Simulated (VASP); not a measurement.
A run of VASP 6.6.1 is set up as follows.

Contents of INCAR:

```
SYSTEM = Au2S2O
PREC     = Accurate       ! precision mode
ENCUT    = 600            ! plane-wave cutoff, eV
EDIFF    = 1E-6           ! SCF threshold, eV
ISMEAR   = 0              ! smearing method
SIGMA    = 0.15           ! smearing width, eV
LREAL    = .FALSE.        ! projectors in reciprocal space
LASPH    = .TRUE.         ! aspherical terms in the spheres
NELM     = 120            ! most SCF steps
ALGO     = Normal         ! electronic algorithm
ISIF     = 2              ! what is computed and relaxed
LWAVE    = .FALSE.        ! write WAVECAR
LCHARG   = .TRUE.         ! write CHGCAR
GGA      = PE             ! functional
LELF     = .TRUE.         ! ELF
LVHAR    = .TRUE.       
NBANDS   = 28             ! bands
GGA_COMPAT= .FALSE.
```

Contents of KPOINTS:

```
regular mesh
0
G
  4 4 4
  0 0 0
```

The input POSCAR:

```
Au2S2O
1.0
   -2.4615090405      2.4615090405      3.5326882821
    2.4615090405     -2.4615090405      3.5326882821
    2.4615090405      2.4615090405     -3.5326882821
S Au O
2 2 1
Direct
    0.7500000000      0.2500000000      0.5000000000
    0.2500000000      0.7500000000      0.5000000000
    0.6909171547      0.6909171547      0.0000000000
    0.3090828453      0.3090828453      0.0000000000
    0.0000000000      0.0000000000      0.0000000000
```

Potentials or basis: VASP PAW PBE potentials, release 64 (S, Au, O).

Run with:

```console
$ cat potpaw_PBE.64/S/POTCAR potpaw_PBE.64/Au/POTCAR potpaw_PBE.64/O/POTCAR > POTCAR
$ mpirun -np 1 vasp_std > vasp.out
```

Question: What does it give for the band gap on the k mesh?

Answer: Zero (bands 20 and 21 overlap by 2.37 eV).

Question: Estimate the pressure.

Answer: 0.1 GPa.

Forces on the atoms (eV/Å):
```
S    0.000  0.000  0.000
S    0.000  0.000  0.000
Au   0.000  0.000  0.002
Au   0.000  0.000 -0.002
O    0.000  0.000  0.000
```

Caveat: the k points lie up to 0.39 Å⁻¹ apart, too coarse for converged energies and pressures of a metal; spin-orbit coupling is left out, which moves the levels of the heavy elements.

Timing: the PBE single point behind this (5 atoms in its input) needed 79 s of wall time on one MPI rank of Intel Xeon 8481C. The host was shared with other jobs, which can slow a run.
